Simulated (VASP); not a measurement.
Write the native input for VASP 6.6.1 that does the following.

| Property | Result |
| --- | --- |
| Task | relaxation of cell and atoms |
| Functional | PBE |
| Potentials or basis | VASP PAW PBE potentials, release 64 (Dy_3, Be, Se), 4f in core |
| Cutoff | 600 eV |
| k mesh | 12 × 12 × 8 |
| Occupations | gaussian, width 0.1 eV |
| Spin | no spin polarisation |
| Dipole correction | no |
| Mended | yes |
| Further INCAR settings | ALGO = Normal; EDIFF = 1e-07; IBRION = 2; EDIFFG = -0.01; NSW = 100; ISIF = 3 |

The structure of Dy3Be2Se lies in POSCAR:

```
Dy3Be2Se
1.0
    5.0551328692      0.0000000000      0.0000000000
   -2.5275664346      4.3778734842      0.0000000000
    0.0000000000      0.0000000000      5.6554065682
Dy Be Se
3 2 1
Direct
    0.3333333333      0.6666666667      0.5000000000
    0.6666666667      0.3333333333      0.5000000000
    0.0000000000      0.0000000000      0.0000000000
    0.3333333333      0.6666666667      0.0000000000
    0.6666666667      0.3333333333      0.0000000000
    0.0000000000      0.0000000000      0.5000000000
```

The cell was built from a structure type or drawn by symmetry, and may not be a known phase.

The input as run:

INCAR

```
SYSTEM = Dy3Be2Se
ALGO     = Normal         ! electronic algorithm
EDIFF    = 1E-7           ! SCF threshold, eV
EDIFFG   = -0.01          ! ionic threshold
ENCUT    = 600            ! plane-wave cutoff, eV
GGA      = PE             ! functional
GGA_COMPAT= .FALSE.      
IBRION   = 2              ! ionic algorithm
ISIF     = 3              ! what is computed and relaxed
ISMEAR   = 0              ! smearing method
LASPH    = .TRUE.         ! aspherical terms in the spheres
LCHARG   = .FALSE.        ! write CHGCAR
LMAXMIX  = 6              ! l up to which the mixer works
LREAL    = .FALSE.        ! projectors in reciprocal space
LWAVE    = .FALSE.        ! write WAVECAR
NELM     = 200            ! most SCF steps
NELMIN   = 4            
NSW      = 100            ! ionic steps
PREC     = Accurate       ! precision mode
SIGMA    = 0.1            ! smearing width, eV
```

KPOINTS

```
k-points
0
G
  12 12 8
  0 0 0
```

Potentials or basis: VASP PAW PBE potentials, release 64 (Dy_3, Be, Se), 4f in core.

Launch:

```console
$ cat potpaw_PBE.64/Dy_3/POTCAR potpaw_PBE.64/Be/POTCAR potpaw_PBE.64/Se/POTCAR > POTCAR
$ mpirun -np 1 vasp_std > vasp.out
```

It gave:

```json
{
 "Relaxed volume": "20.97 Å³/atom",
 "Relaxed cell": "a = 5.064 Å, b = 5.064 Å, c = 5.666 Å, α = 90.00°, β = 90.00°, γ = 120.00°",
 "Space group after relaxing (to 0.1 Å)": "P6/mmm (No. 191)",
 "Energy gained by relaxing": "0.1 meV/atom",
 "Ionic steps": "3",
 "Pressure after relaxing": "0.0 GPa",
 "Band gap on the k mesh": "zero (an odd number of electrons rules out a gap without spin polarisation)"
}
```

Caveat: spin-orbit coupling is left out, which moves the levels of the heavy elements; the 4f electrons are frozen in the core, so they carry no moment and show no levels; the run has no spin polarisation.

Wall time 5.6 min on 1 thread of Intel(R) Xeon(R) 6975P-C (Granite Rapids) (shared host), peak memory 0.5 GiB.
